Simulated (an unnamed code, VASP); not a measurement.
# Two plane-wave programs on Mg

Contents of INCAR:

```
ALGO = Fast ; EDIFF = 1E-7
ENCUT = 520 ; GGA = PS
ISIF = 2 ; ISMEAR = 0
LASPH = True ; LCHARG = False
LREAL = False ; LWAVE = False
NBANDS = 7 ; NELM = 60
PREC = Accurate ; SIGMA = 0.1
```

File KPOINTS:

```
k-points
0
Gamma
  14 14 12
```

The input POSCAR:

```
Mg
1.0
    3.1017583581      0.0610059960     -0.0277577282
   -1.4980464368      2.5946767192      0.0554846487
   -0.0277080219      0.0479561917      3.0741289074
Mg
1
Direct
    0.0000000000      0.0000000000      0.0000000000
```

Input for the unnamed code:

```yaml
crystal:
  lattice:
    - [3.1017583581, 0.061005996, -0.0277577282]
    - [-1.4980464368, 2.5946767192, 0.0554846487]
    - [-0.0277080219, 0.0479561917, 3.0741289074]
  atoms:
    - { symbol: Mg, position: [0.0, 0.0, 0.0] }
basis:
  ecutwfc: 420
kpoints:
  mp_grid: { grid: [14, 14, 12] }
hamiltonian:
  xc: pbesol
scf:
  occupations: { method: gaussian, width: 0.1 }
output:
  forces: true
  stress: true
  eigenvalues: true
```

Alike in both runs: task single point; functional PBEsol; k mesh 14 × 14 × 12; occupations gaussian, width 0.1 eV; no spin polarisation.

|  | VASP | unnamed code |
| --- | --- | --- |
| version | VASP 6.6.1 | unnamed code |
| potentials or method | VASP PAW PBE potentials, release 64 (Mg) | scalar-relativistic, plane waves, PAW |
| plane-wave cutoff (eV) | 520 | 420 |
| valence electrons in the cell | 2 | 10 |

VASP gave:

| Property | Result |
| --- | --- |
| gap on the k mesh at the Fermi level (eV) | none |
| pressure (GPa) | 0.1 |
| traceless stress, the component that is largest in VASP (GPa) | -1.03 |

Task: Which values does the unnamed code return?

Result: gap on the k mesh at the Fermi level (eV): none; pressure (GPa): 0.1; traceless stress, the component that is largest in VASP (GPa): -1.02.

VASP's potentials were made for PBE, not for PBEsol. A gap of «none» marks a metal or a gap that the smearing closes. VASP's potentials hold 2 valence electrons a cell and the unnamed code's 10, so a difference there can come from the potentials and not from the codes. The unnamed code's warnings: near symmetry operations not taken.

Cost of the runs:

- unnamed code: 26 s of wall time on 1 thread (processor not recorded), started by `dft run input.yaml --threads 1 --pin off --max-ram 1331MiB --backend cpu --events-out ev --progress --plain --runs-dir out`.

Each run was timed once on a host shared with other jobs, which can slow it. A run may also have computed things that aren't shown. The unnamed code was a development build.
